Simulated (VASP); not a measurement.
# Ti16Si in VASP: a series of runs

The runs below take Ti16Si through single point, with PBE.

Program: VASP 6.6.1. These are calculated values, not measurements. Logs are shortened: lines on timing, memory, paths and dates and some standing lists are left out, and cuts for length are marked.

## Step 1: The cell of the first run

The cell holds a slab with vacuum, 17 atoms: a = 6.511 Å, b = 6.511 Å, c = 20.179 Å, α = 90.00°, β = 90.00°, γ = 90.00°.

## Step 2: Single point, PBE

INCAR reads:

```
SYSTEM = Ti16Si
PREC = Accurate ; ENCUT = 520
EDIFF = 1E-6 ; ISMEAR = 0
SIGMA = 0.1 ; LREAL = Auto
LASPH = .TRUE. ; NELM = 100
ALGO = Normal ; ISIF = 2
LWAVE = .FALSE. ; LCHARG = .FALSE.
LDIPOL = .TRUE. ; IDIPOL = 3
DIPOL = 0.5 0.5 0.329 ; GGA = PE
NBANDS = 112
```

KPOINTS reads:

```
Automatic mesh
0
G
  4 4 1
  0 0 0
```

POSCAR reads:

```
Ti16Si
1.0
    6.5106718524      0.0000000000      0.0000000000
    0.0000000000      6.5106718524      0.0000000000
    0.0000000000      0.0000000000     20.1793683656
Ti Si
16 1
Direct
    0.2500000000      0.2500000000      0.1982222599
    0.2500000000      0.7500000000      0.1982222599
    0.7500000000      0.2500000000      0.1982222599
    0.7500000000      0.7500000000      0.1982222599
    0.0000000000      0.0000000000      0.2788822654
    0.0000000000      0.5000000000      0.2788822654
    0.5000000000      0.0000000000      0.2788822654
    0.5000000000      0.5000000000      0.2788822654
    0.2500000000      0.2500000000      0.3551865505
    0.2500000000      0.7500000000      0.3551865505
    0.7500000000      0.2500000000      0.3551865505
    0.7500000000      0.7500000000      0.3551865505
    0.0000000000      0.0000000000      0.4301110029
    0.0000000000      0.5000000000      0.4301110029
    0.5000000000      0.0000000000      0.4301110029
    0.5000000000      0.5000000000      0.4301110029
    0.0000000000      0.1250000000      0.5391531469
```

Potentials or basis: VASP PAW PBE potentials, release 64 (Ti_sv, Si).

The run is started by

```console
$ cat potpaw_PBE.64/Ti_sv/POTCAR potpaw_PBE.64/Si/POTCAR > POTCAR
$ mpirun -np 1 vasp_std > vasp.out
```

OUTCAR:

```text
SYSTEM = Ti16Si
   PREC = Accurate
   ENCUT = 520
   EDIFF = 1E-6
   ISMEAR = 0
   LREAL = Auto
   LASPH = .TRUE.
   NELM = 100
   ISIF = 2
   GGA = PE

 ion  position               nearest neighbor table
   1  0.250  0.250  0.198-   5 2.82   6 2.82   7 2.82   8 2.82
   2  0.250  0.750  0.198-   5 2.82   6 2.82   7 2.82   8 2.82
   3  0.750  0.250  0.198-   5 2.82   6 2.82   7 2.82   8 2.82
   4  0.750  0.750  0.198-   5 2.82   6 2.82   7 2.82   8 2.82
   5  0.000  0.000  0.279-   9 2.77  10 2.77  11 2.77  12 2.77   1 2.82   2 2.82   3 2.82   4 2.82

   6  0.000  0.500  0.279-   9 2.77  10 2.77  11 2.77  12 2.77   1 2.82   2 2.82   3 2.82   4 2.82

   7  0.500  0.000  0.279-   9 2.77  10 2.77  11 2.77  12 2.77   1 2.82   2 2.82   3 2.82   4 2.82

   8  0.500  0.500  0.279-   9 2.77  10 2.77  11 2.77  12 2.77   1 2.82   2 2.82   3 2.82   4 2.82

   9  0.250  0.250  0.355-  13 2.75  14 2.75  15 2.75  16 2.75   5 2.77   6 2.77   7 2.77   8 2.77

  10  0.250  0.750  0.355-  13 2.75  14 2.75  15 2.75  16 2.75   5 2.77   6 2.77   7 2.77   8 2.77

  11  0.750  0.250  0.355-  13 2.75  14 2.75  15 2.75  16 2.75   5 2.77   6 2.77   7 2.77   8 2.77

  12  0.750  0.750  0.355-  13 2.75  14 2.75  15 2.75  16 2.75   5 2.77   6 2.77   7 2.77   8 2.77

  13  0.000  0.000  0.430-  17 2.35  10 2.75  11 2.75  12 2.75   9 2.75
  14  0.000  0.500  0.430-   9 2.75  10 2.75  11 2.75  12 2.75
  15  0.500  0.000  0.430-   9 2.75  10 2.75  11 2.75  12 2.75
  16  0.500  0.500  0.430-   9 2.75  10 2.75  11 2.75  12 2.75
  17  0.000  0.125  0.539-  13 2.35

  LATTYP: Found a simple tetragonal cell.
 ALAT       =     6.5106718524
 C/A-ratio  =     3.0994294941

  Lattice vectors:

 A1 = (   6.5106718524,   0.0000000000,   0.0000000000)
 A2 = (   0.0000000000,   6.5106718524,   0.0000000000)
 A3 = (   0.0000000000,   0.0000000000,  20.1793683656)

Analysis of symmetry for initial positions (statically):
=====================================================================
 Subroutine PRICEL returns:
 Original cell was already a primitive cell.

 Routine SETGRP: Setting up the symmetry group for a
 simple tetragonal supercell.

 Subroutine GETGRP returns: Found  2 space group operations
 (whereof  2 operations were pure point group operations)
 out of a pool of 16 trial point group operations.

The static configuration has the point symmetry C_1h.

Analysis of symmetry for dynamics (positions and initial velocities):
=====================================================================
 Subroutine PRICEL returns:
 Original cell was already a primitive cell.

 Routine SETGRP: Setting up the symmetry group for a
 simple tetragonal supercell.

 Subroutine GETGRP returns: Found  2 space group operations
 (whereof  2 operations were pure point group operations)
 out of a pool of 16 trial point group operations.

The dynamic configuration has the point symmetry C_1h.

 Subroutine INISYM returns: Found  2 space group operations
 (whereof  2 operations are pure point group operations),
 and found     1 'primitive' translations

----------------------------------------------------------------------------------------

                                     Primitive cell

  volume of cell :     855.3802

  direct lattice vectors                    reciprocal lattice vectors
     6.510671852  0.000000000  0.000000000     0.153593980  0.000000000  0.000000000
     0.000000000  6.510671852  0.000000000     0.000000000  0.153593980  0.000000000
     0.000000000  0.000000000 20.179368366     0.000000000  0.000000000  0.049555565

  length of vectors
     6.510671852  6.510671852 20.179368366     0.153593980  0.153593980  0.049555565

  position of ions in fractional coordinates (direct lattice)
     0.250000000  0.250000000  0.198222260
     0.250000000  0.750000000  0.198222260
     0.750000000  0.250000000  0.198222260
     0.750000000  0.750000000  0.198222260
     0.000000000  0.000000000  0.278882265
     0.000000000  0.500000000  0.278882265
[... 9 lines left out ...]
     0.500000000  0.500000000  0.430111003
     0.000000000  0.125000000  0.539153147

  ion indices of the primitive-cell ions
   primitive index   ion index
                 1           1
                 2           2
                 3           3
                 4           4
                 5           5
                 6           6
[... 9 lines left out ...]
                16          16
                17          17

----------------------------------------------------------------------------------------

 KPOINTS: Automatic mesh

Automatic generation of k-mesh.
 Grid dimensions read from file:
 generate k-points for:    4    4    1

 Generating k-lattice:

  Cartesian coordinates                     Fractional coordinates (reciprocal lattice)
     0.038398495  0.000000000  0.000000000     0.250000000  0.000000000  0.000000000
     0.000000000  0.038398495  0.000000000     0.000000000  0.250000000  0.000000000
     0.000000000  0.000000000  0.049555565     0.000000000  0.000000000  1.000000000

  Length of vectors
     0.038398495  0.038398495  0.049555565

  Shift w.r.t. Gamma in fractional coordinates (k-lattice)
     0.000000000  0.000000000  0.000000000

 Subroutine IBZKPT returns following result:
 ===========================================

 Found      9 irreducible k-points:

 Following reciprocal coordinates:
            Coordinates               Weight
  0.000000  0.000000  0.000000      1.000000
  0.250000  0.000000  0.000000      2.000000
  0.000000  0.250000  0.000000      2.000000
  0.500000  0.000000  0.000000      1.000000
  0.000000  0.500000  0.000000      1.000000
  0.250000  0.250000  0.000000      4.000000
  0.500000  0.250000  0.000000      2.000000
 -0.250000  0.500000  0.000000      2.000000
  0.500000  0.500000  0.000000      1.000000
   k-points           NKPTS =      9   k-points in BZ     NKDIM =      9   number of bands    NBANDS=    112
   number of dos      NEDOS =    301   number of ions     NIONS =     17
   total plane-waves  NPLWV = 345600
   dimension x,y,z NGX =    48 NGY =   48 NGZ =  150
   dimension x,y,z NGXF=    96 NGYF=   96 NGZF=  300
   ions per type =              16   1
   NGX,Y,Z   is equivalent  to a cutoff of  12.26, 12.26, 12.36 a.u.
   NGXF,Y,Z  is equivalent  to a cutoff of  24.51, 24.51, 24.72 a.u.
 SYSTEM =  Ti16Si
   PREC   = accura    normal or accurate (medium, high low for compatibility)
   ISTART =      0    job   : 0-new  1-cont  2-samecut
   ICHARG =      2    charge: 1-file 2-atom 10-const
   ISPIN  =      1    spin polarized calculation?
   LNONCOLLINEAR =      F non collinear calculations
   LSORBIT =      F    spin-orbit coupling
   LASPH  =      T    aspherical Exc in radial PAW
   ENCUT  =  520.0 eV  38.22 Ry    6.18 a.u.  12.11 12.11 37.52*2*pi/ulx,y,z
   NELM   =    100;   NELMIN=  2; NELMDL= -5     # of ELM steps
   EDIFF  = 0.1E-05   stopping-criterion for ELM
   LREAL  =      T    real-space projection
   EDIFFG = 0.1E-04   stopping-criterion for IOM
   NSW    =      0    number of steps for IOM
   IBRION =     -1    ionic relax: 0-MD 1-quasi-New 2-CG
   NFREE  =      0    steps in history (QN), initial steepest desc. (CG)
   ISIF   =      2    stress and relaxation
   ISYM   =      2    0-nonsym 1-usesym 2-fastsym
   POTIM  = 0.5000    time-step for ionic-motion
   TEBEG  =    0.0;   TEEND  =   0.0 temperature during run
   PSTRESS=    0.0 pullay stress
   NELECT =     196.0000    total number of electrons
   NUPDOWN=      -1.0000    fix difference up-down
   EMIN   =  10.00;   EMAX   =-10.00  energy-range for DOS
   EFERMI =   0.00;   METHOD = LEGACY
   ISMEAR =     0;   SIGMA  =   0.10  broadening in eV -4-tet -1-fermi 0-gaus
   EFERMI_NEDOS =   21; number of points for ismear=-14 and -15
   IALGO  =     38    algorithm
   IMIX   =      4    mixing-type and parameters
     AMIX     =   0.40;   BMIX     =  1.00
     AMIX_MAG =   1.60;   BMIX_MAG =  1.00
  volume/ion in A,a.u.               =      50.32       339.55
  Fermi-wavevector in a.u.,A,eV,Ry     =   1.001783  1.893096 13.654396  1.003570
  Thomas-Fermi vector in A             =   2.134228
   LORBIT       =      0    0 simple, 1 ext, 2 COOP (PROOUT), +10 PAW based schemes
   GGA     = PE    functional components
   LHFCALC =     F    Hartree Fock is set to
   AEXX    =    0.0000 exact exchange contribution
   IVDW    =     0    specifies the selected vdW correction
   LEPSILON=     F    determine dielectric tensor
   LRPA    =     F    only Hartree local field effects (RPA)
 non-spin polarized calculation
 Gauss-broadening in eV      SIGMA  =   0.10
  energy-cutoff  :      520.00
  volume of cell :      855.38
 maximum number of plane-waves:     23060
   NGX = 25   NGY = 25   NGZ = 75

 dipolmoment           0.000000      0.000000     -0.013248 electrons x Angstroem

 number of electron     196.0000093 magnetization

 dipolmoment           0.000000      0.000000      0.301656 electrons x Angstroem

 Free energy of the ion-electron system (eV)
  ---------------------------------------------------
  ext. energy  EPLUGINS =         0.00000000
  ---------------------------------------------------
  free energy    TOTEN  =      -119.34797226 eV

  energy without entropy =     -119.17903746  energy(sigma->0) =     -119.26350486

 E-fermi :   0.4332     XC(G=0):  -5.0706

 val. band max:        0.4329523775   @ k =  -0.2500   0.5000   0.0000
 cond. band min:       0.4358885430   @ k =   0.5000   0.2500   0.0000
 fundamental gap:      0.0029361655
 Fermi energy:         0.4331891756

 k-point     1 :       0.0000    0.0000    0.0000
  band No.  band energies     occupation
      1     -56.6535      2.00000
      2     -56.6397      2.00000
      3     -56.6393      2.00000
      4     -56.6295      2.00000
      5     -56.5665      2.00000
      6     -56.5474      2.00000
[... 102 lines left out ...]
    109       1.3347      0.00000
    110       1.3442      0.00000
[... 902 lines left out ...]
    109       1.0765      0.00000
    110       1.0946      0.00000
 [bands above 110 left out]

------------------------ aborting loop because EDIFF is reached ----------------------------------------

 vacuum level on the upper side and lower side of the slab       (xc-potential included)         0.425        -0.783

  FORCE on cell =-STRESS in cart. coord.  units (eV):
  Direction    XX          YY          ZZ          XY          YZ          ZX
  --------------------------------------------------------------------------------------
  -------------------------------------------------------------------------------------
  Total      -12.5747206    -12.1651094     -3.2547279      0.0000000      1.5788009      0.0000000
  in kB      -23.5531906    -22.7859647     -6.0962966      0.0000000      2.9571868      0.0000000
  external PRESSURE =     -17.4784839 kB  Pullay stress =       0.0000000 kB

 VOLUME and BASIS-vectors are now :
 -----------------------------------------------------------------------------
  energy-cutoff  :      520.00
  volume of cell :      855.38
      direct lattice vectors                 reciprocal lattice vectors
     6.510671852  0.000000000  0.000000000     0.153593980  0.000000000  0.000000000
     0.000000000  6.510671852  0.000000000     0.000000000  0.153593980  0.000000000
     0.000000000  0.000000000 20.179368366     0.000000000  0.000000000  0.049555565

 POSITION                                       TOTAL-FORCE (eV/Angst)
 -----------------------------------------------------------------------------------
      1.62767      1.62767      4.00000        -0.007603     -0.024597      0.504558
      1.62767      4.88300      4.00000        -0.008226     -0.008822      0.513139
      4.88300      1.62767      4.00000         0.007603     -0.024597      0.504558
      4.88300      4.88300      4.00000         0.008226     -0.008822      0.513139
      0.00000      0.00000      5.62767         0.000000      0.131673     -0.658549
      0.00000      3.25534      5.62767         0.000000      0.008299     -0.449732
[... 9 lines left out ...]
      3.25534      3.25534      8.67937         0.000000      0.199304      0.033842
      0.00000      0.81383     10.87977         0.000000      0.894530     -0.002031
 -----------------------------------------------------------------------------------
    total drift:                                0.000000      0.001205      0.144920

  FREE ENERGIE OF THE ION-ELECTRON SYSTEM (eV)
  ---------------------------------------------------
  free  energy   TOTEN  =      -119.3479722567 eV

  energy  without entropy=     -119.1790374569  energy(sigma->0) =     -119.26350486

 vacuum level on the upper side and lower side of the slab         4.721         3.477
```

It took 84 min on 1 thread of Intel Xeon 8259CL, shared host; peak memory 1 GiB.

Results:

```yaml
Free_energy: -119.3480 eV
Largest_force: 1.130 eV/Å
Band_gap_on_the_k_mesh: zero (bands 98 and 99 overlap by 0.15 eV)
```

Forces in eV/Å, atoms in the order of the input:
```
Ti  -0.008 -0.025  0.505
Ti  -0.008 -0.009  0.513
Ti   0.008 -0.025  0.505
Ti   0.008 -0.009  0.513
Ti   0.000  0.132 -0.659
Ti   0.000  0.008 -0.450
Ti   0.000  0.001 -0.454
Ti   0.000 -0.055 -0.506
Ti   0.269  0.299 -0.121
Ti   0.290 -0.155 -0.112
Ti  -0.269  0.299 -0.121
Ti  -0.290 -0.155 -0.112
Ti   0.000 -0.800 -0.798
Ti   0.000 -0.447  0.766
Ti   0.000 -0.155  0.499
Ti   0.000  0.199  0.034
Si   0.000  0.895 -0.002
```

Levels at points of the mesh, in eV from the Fermi level:
| k point | band 94 | band 95 | band 96 | band 97 | band 98 | band 99 | band 100 | band 101 | band 102 | band 103 |
| --- | --- | --- | --- | --- | --- | --- | --- | --- | --- | --- |
| (0.00, 0.00, 0.00) | -0.19 | -0.17 | -0.17 | -0.14 | -0.09 | 0.12 | 0.15 | 0.19 | 0.36 | 0.56 |
| (0.50, 0.00, 0.00) | -0.27 | -0.17 | 0.03 | 0.07 | 0.09 | 0.15 | 0.15 | 0.16 | 0.23 | 0.26 |
| (0.00, 0.50, 0.00) | -0.31 | -0.19 | 0.03 | 0.06 | 0.07 | 0.15 | 0.16 | 0.17 | 0.20 | 0.23 |
| (0.50, 0.50, 0.00) | -0.23 | -0.18 | -0.15 | -0.15 | -0.06 | -0.06 | -0.05 | -0.03 | 0.06 | 0.08 |

[end of part 1 of 2]
